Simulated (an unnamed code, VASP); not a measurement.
One calculation of LuScN2, two programs

```
Sc N Lu
1.0
     3.27260    0.00000    0.00000
     0.00000    3.27260    0.00000
     0.00000    0.00000    4.61882
Sc N Lu
1 2 1
Direct
  0.00000 0.00000 0.00000
  0.00000 0.00000 0.50000
  0.50000 0.50000 0.00000
  0.50000 0.50000 0.50000
```

Alike in both runs: task single point; functional r2SCAN; k mesh 6 × 6 × 4; occupations fermi-dirac, width 0.02 eV; no spin polarisation.

|  | VASP | unnamed code |
| --- | --- | --- |
| version | VASP 6.6.1 | unnamed code |
| potentials or method | VASP PAW PBE potentials, release 64 (Sc_sv, N, Lu) | plane waves, PAW |
| plane-wave cutoff (eV) | 520 | 500 |
| valence electrons in the cell | 46 | 46 |

```tsv
	VASP	unnamed code	unnamed code less VASP
pressure (GPa)	1.8	0.1	-1.72
```

VASP's potentials were made for PBE, not for r2SCAN. The functional is the same, so the differences come from potentials, cutoffs and numerics.

Spin-orbit coupling is off throughout.

Run times:

|  | VASP | unnamed code |
| --- | --- | --- |
| wall time | not given | 4 s |
| run on | 1 core | 2 threads |
| processor | Intel Xeon 8259CL | Arm Neoverse V1 |
| launch command | `mpirun -np 1 vasp_std > vasp.out` | `dft run input.yaml --threads 2 --pin off --max-ram 2764MiB --backend cpu --events-out ev --progress --plain --runs-dir out` |

Each time is that of a single run on a host shared with other jobs, which can slow it. A time includes anything else that the run computed. The unnamed code was a development build.
